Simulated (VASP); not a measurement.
# TaC (Fm-3m) in VASP: notebook, part 2 of 2

VASP 6.6.1.

## (3) Single point, revPBE

This run uses another cell than the first one, of 11.64 Å³/atom.

Input file INCAR:

```
ALGO     = Normal         # electronic algorithm
EDIFF    = 1E-6           # SCF threshold, eV
ENCUT    = 600            # plane-wave cutoff, eV
GGA      = RE             # functional
GGA_COMPAT= F            
ISIF     = 2              # what is computed and relaxed
ISMEAR   = -1             # smearing method
LASPH    = T              # aspherical terms in the spheres
LCHARG   = F              # write CHGCAR
LREAL    = F              # projectors in reciprocal space
LWAVE    = F              # write WAVECAR
NBANDS   = 14             # bands
NELM     = 120            # most SCF steps
PREC     = Accurate       # precision mode
SIGMA    = 0.05           # smearing width, eV
```

Input file KPOINTS:

```
k-points
0
Gamma
  10 10 10
```

Input file POSCAR:

```
TaC
1.0
    0.0000000000      2.2665993042      2.2665993042
    2.2665993042      0.0000000000      2.2665993042
    2.2665993042      2.2665993042      0.0000000000
Ta C
1 1
Direct
    0.0000000000      0.0000000000      0.0000000000
    0.5000000000      0.5000000000      0.5000000000
```

Potentials or basis: VASP PAW PBE potentials, release 64 (Ta_pv, C).

The run is started by

```console
cat potpaw_PBE.64/Ta_pv/POTCAR potpaw_PBE.64/C/POTCAR > POTCAR
mpirun -np 1 vasp_std > vasp.out
```

Wall time 11 s (1 thread of Intel Xeon Platinum 8488C (Sapphire Rapids), shared host); peak memory 0.17 GiB.

Results (log left out):

```
Free energy            : -21.3911 eV
Pressure               : -8.3 GPa
Band gap on the k mesh : zero (an odd number of electrons rules out a gap without spin polarisation)
```

Levels at points of the mesh, in eV from the Fermi level:
```csv
k point,band 4,band 5,band 6,band 7,band 8,band 9,band 10,band 11,band 12,band 13
"(0.00, 0.00, 0.00)",-14.46,-1.20,-1.20,-1.20,-0.42,-0.42,-0.42,0.63,0.63,5.98
"(0.50, 0.00, 0.00)",-10.37,-8.36,-5.17,-5.17,2.56,2.56,3.47,5.23,9.38,9.38
"(0.50, 0.50, 0.00)",-12.39,-4.57,-4.21,-1.73,-1.73,2.44,3.82,3.82,6.35,7.43
```

Caveat: the cell stands under tension; the PAW data sets were made with another functional, which shifts forces and pressure a little; spin-orbit coupling is left out, which moves the levels of the heavy elements.

## (4) Single point, LDA

This run uses another cell than the first one, of 10.74 Å³/atom.

Input file INCAR:

```
SYSTEM = TaC
PREC = Accurate
ENCUT = 600
EDIFF = 1E-6
ISMEAR = -1
SIGMA = 0.05
LREAL = .False.
LASPH = .True.
NELM = 120
ALGO = Normal
ISIF = 2
LWAVE = .False.
LCHARG = .False.
GGA = CA
NBANDS = 14
GGA_COMPAT = .False.
```

Input file KPOINTS:

```
regular mesh
0
Gamma
  10 10 10
  0 0 0
```

Input file POSCAR:

```
TaC
1.0
    0.0000000000      2.2061331186      2.2061331186
    2.2061331186      0.0000000000      2.2061331186
    2.2061331186      2.2061331186      0.0000000000
Ta C
1 1
Direct
    0.0000000000      0.0000000000      0.0000000000
    0.5000000000      0.5000000000      0.5000000000
```

Potentials or basis: VASP PAW LDA potentials, release 64 (Ta_pv, C).

The run is started by

```console
cat potpaw_LDA.64/Ta_pv/POTCAR potpaw_LDA.64/C/POTCAR > POTCAR
mpirun -np 1 vasp_std > vasp.out
```

OUTCAR:

```text
SYSTEM = TaC
   PREC = Accurate
   ENCUT = 600
   EDIFF = 1E-6
   ISMEAR = -1
   LREAL = .False.
   LASPH = .True.
   NELM = 120
   ISIF = 2
   GGA = CA

 ion  position               nearest neighbor table
   1  0.000  0.000  0.000-   2 2.21   2 2.21   2 2.21   2 2.21   2 2.21   2 2.21
   2  0.500  0.500  0.500-   1 2.21   1 2.21   1 2.21   1 2.21   1 2.21   1 2.21

  LATTYP: Found a face centered cubic cell.
 ALAT       =     4.4122662372

  Lattice vectors:

[... 593 lines left out ...]
 [... further k-points ...]

------------------------ aborting loop because EDIFF is reached ----------------------------------------

  FORCE on cell =-STRESS in cart. coord.  units (eV):
  Direction    XX          YY          ZZ          XY          YZ          ZX
  --------------------------------------------------------------------------------------
  -------------------------------------------------------------------------------------
  Total        0.2717523      0.2717523      0.2717523     -0.0000000      0.0000000      0.0000000
  in kB       20.2748964     20.2748964     20.2748964     -0.0000000      0.0000000      0.0000000
  external PRESSURE =      20.2748964 kB  Pullay stress =       0.0000000 kB

 VOLUME and BASIS-vectors are now :
 -----------------------------------------------------------------------------
  energy-cutoff  :      600.00
  volume of cell :       21.47
      direct lattice vectors                 reciprocal lattice vectors
     0.000000000  2.206133119  2.206133119    -0.226640902  0.226640902  0.226640902
     2.206133119  0.000000000  2.206133119     0.226640902 -0.226640902  0.226640902
     2.206133119  2.206133119  0.000000000     0.226640902  0.226640902 -0.226640902

 POSITION                                       TOTAL-FORCE (eV/Angst)
 -----------------------------------------------------------------------------------
      0.00000      0.00000      0.00000         0.000000      0.000000      0.000000
      2.20613      2.20613      2.20613        -0.000000     -0.000000     -0.000000
 -----------------------------------------------------------------------------------
    total drift:                                0.000000      0.000000      0.000000

  FREE ENERGIE OF THE ION-ELECTRON SYSTEM (eV)
  ---------------------------------------------------
  free  energy   TOTEN  =       -24.3022456930 eV

  energy  without entropy=      -24.3001050284  energy(sigma->0) =      -24.30117536
```

Run time: 29 s. Hardware: 1 thread of Intel Xeon 8259CL, shared host; peak memory 0.16 GiB.

What came out:

- Free energy: -24.3022 eV
- Pressure: 2.0 GPa
- Band gap on the k mesh: zero (an odd number of electrons rules out a gap without spin polarisation)

Caveat: spin-orbit coupling is left out, which moves the levels of the heavy elements.

## (5) Single point, PBEsol+D4

This run uses another cell than the first one, of 10.85 Å³/atom.

Input file INCAR:

```
  PREC = Accurate
  ENCUT = 600
  EDIFF = 1E-6
  ISMEAR = -1
  SIGMA = 0.05
  LREAL = False
  LASPH = True
  NELM = 120
  ALGO = Normal
  ISIF = 2
  LWAVE = False
  LCHARG = False
  GGA = PS
  IVDW = 13
  NBANDS = 14
  GGA_COMPAT = False
```

Input file KPOINTS:

```
regular mesh
0
Gamma
  10 10 10
```

Input file POSCAR:

```
TaC
1.0
    0.0000000000      2.2140882499      2.2140882499
    2.2140882499      0.0000000000      2.2140882499
    2.2140882499      2.2140882499      0.0000000000
Ta C
1 1
Direct
    0.0000000000      0.0000000000      0.0000000000
    0.5000000000      0.5000000000      0.5000000000
```

Potentials or basis: VASP PAW PBE potentials, release 64 (Ta_pv, C).

The run is started by

```console
cat potpaw_PBE.64/Ta_pv/POTCAR potpaw_PBE.64/C/POTCAR > POTCAR
mpirun -np 1 vasp_std > vasp.out
```

Run time: 33 s. Hardware: 1 thread of Intel Xeon 8259CL, shared host; peak memory 0.17 GiB.

Results (log left out):

- Free energy: -23.8814 eV
- Pressure: 1.0 GPa
- Band gap on the k mesh: zero (an odd number of electrons rules out a gap without spin polarisation)
- Dispersion energy per atom: -0.174 eV

Levels at points of the mesh, in eV from the Fermi level:
```tsv
k point	band 6	band 7	band 8	band 9	band 10	band 11
(0.00, 0.00, 0.00)	-1.32	-1.32	-0.38	-0.38	-0.38	0.73
(0.50, 0.00, 0.00)	-5.51	-5.51	2.87	2.87	3.88	5.52
(0.50, 0.50, 0.00)	-4.54	-1.67	-1.67	2.75	4.29	4.29
```

Caveat: the PAW data sets were made with another functional, which shifts forces and pressure a little; spin-orbit coupling is left out, which moves the levels of the heavy elements.

## (6) Single point, PBE

This run uses another cell than the first one, of 10.99 Å³/atom.

Input file INCAR:

```
  ALGO = Normal
  EDIFF = 1E-6
  ENCUT = 600
  GGA = PE
  GGA_COMPAT = False
  ISIF = 2
  ISMEAR = 0
  LASPH = True
  LCHARG = False
  LREAL = False
  LWAVE = False
  NBANDS = 14
  NELM = 120
  PREC = Accurate
  SIGMA = 0.02
```

Input file KPOINTS:

```
k-points
0
Gamma
  10 10 10
```

Input file POSCAR:

```
TaC
1.0
    0.0000000000      2.2230000000      2.2230000000
    2.2230000000      0.0000000000      2.2230000000
    2.2230000000      2.2230000000      0.0000000000
Ta C
1 1
Direct
    0.0000000000      0.0000000000      0.0000000000
    0.5000000000      0.5000000000      0.5000000000
```

Potentials or basis: VASP PAW PBE potentials, release 64 (Ta_pv, C).

The run is started by

```console
cat potpaw_PBE.64/Ta_pv/POTCAR potpaw_PBE.64/C/POTCAR > POTCAR
mpirun -np 1 vasp_std > vasp.out
```

It took 28 s on 1 thread of Intel Xeon 8259CL, shared host; peak memory 0.17 GiB.

It converged, with:

```
Free energy            : -22.2030 eV
Pressure               : 7.2 GPa
Band gap on the k mesh : zero (an odd number of electrons rules out a gap without spin polarisation)
```

Levels at points of the mesh, in eV from the Fermi level:
| k point | band 6 | band 7 | band 8 | band 9 | band 10 | band 11 |
| --- | --- | --- | --- | --- | --- | --- |
| (0.00, 0.00, 0.00) | -1.26 | -1.26 | -0.41 | -0.41 | -0.41 | 0.75 |
| (0.50, 0.00, 0.00) | -5.44 | -5.44 | 2.84 | 2.84 | 3.82 | 5.50 |
| (0.50, 0.50, 0.00) | -4.50 | -1.69 | -1.69 | 2.72 | 4.22 | 4.22 |

Caveat: the cell stands under pressure; spin-orbit coupling is left out, which moves the levels of the heavy elements.

## (7) The runs side by side

```csv
level,potentials or basis,cell,smearing,gap on the mesh (eV),pressure (GPa)
LDA,"VASP PAW LDA potentials, release 64 (Ta_pv, C)","a = 3.185 Å, angles 60.0°, 2 atoms",fermi-dirac 0.05 eV,none,-18.0
revPBE,"VASP PAW PBE potentials, release 64 (Ta_pv, C)","a = 3.205 Å, angles 60.0°, 2 atoms",fermi-dirac 0.05 eV,none,-8.3
LDA,"VASP PAW LDA potentials, release 64 (Ta_pv, C)","a = 3.120 Å, angles 60.0°, 2 atoms",fermi-dirac 0.05 eV,none,2.0
PBEsol+D4,"VASP PAW PBE potentials, release 64 (Ta_pv, C)","a = 3.131 Å, angles 60.0°, 2 atoms",fermi-dirac 0.05 eV,none,1.0
PBE,"VASP PAW PBE potentials, release 64 (Ta_pv, C)","a = 3.144 Å, angles 60.0°, 2 atoms",gaussian 0.02 eV,none,7.2
```

Alike in all rows: task single point; no spin polarisation; k mesh 10 × 10 × 10; cutoff (eV) 600.

Caveats: spin-orbit coupling is left out, which moves the levels of the heavy elements; the cell stands under tension (at least some runs); the PAW data sets were made with another functional, which shifts forces and pressure a little (at least some runs); the cell stands under pressure (at least some runs).

Total energies depend on the potentials used, so only differences within one code and one set of settings carry meaning.
